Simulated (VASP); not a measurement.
## TaGaS2N (an interface model): single point with PBE+D3(BJ)

System: TaGaS2N (an interface model).

```xyz
5
Lattice="3.2591 0.0000 0.0000 -1.6296 2.8225 0.0000 0.0000 0.0000 21.3200" Properties=species:S:1:pos:R:3 pbc="T T T"
S     1.6296    0.9408    7.5150
S     1.6296    0.9408   10.6814
Ta    0.0000    1.8817    9.1000
Ga    0.0000    0.0000   13.7398
N     0.0000    1.8817   13.7839
```

```
Program             : VASP 6.6.1
Task                : single point
Functional          : PBE
Dispersion          : D3(BJ)
Potentials or basis : VASP PAW PBE potentials, release 64 (S, Ta_pv, Ga_d, N)
Cutoff              : 520 eV
k mesh              : 12 × 12 × 1
Occupations         : gaussian, width 0.04 eV
Spin                : no spin polarisation
```

```yaml
Largest_force: 0.006 eV/Å
Band_gap_on_the_k_mesh: zero (an odd number of electrons rules out a gap without spin polarisation)
Dispersion_energy_per_atom: -0.265 eV
```

Forces on the atoms (eV/Å):
```
S    0.000  0.000 -0.006
S    0.000  0.000  0.005
Ta   0.000  0.000 -0.001
Ga   0.000  0.000  0.004
N    0.000  0.000 -0.003
```

Levels at points of the mesh, in eV from the Fermi level:
```
           k point  band 18  band 19  band 20  band 21  band 22  band 23
(0.00, 0.00, 0.00)    -1.08    -0.41    -0.41     0.83     2.43     3.46
(0.50, 0.00, 0.00)    -1.77    -1.04    -0.37    -0.26     4.03     4.03
```

Wall time 4.2 min on 1 thread of Intel Xeon 8481C, on a shared host, peak memory 0.38 GiB.

Caveat: spin-orbit coupling is left out, which moves the levels of the heavy elements; an odd number of electrons without spin polarisation forces a metal; a magnetic or distorted state may lie lower.
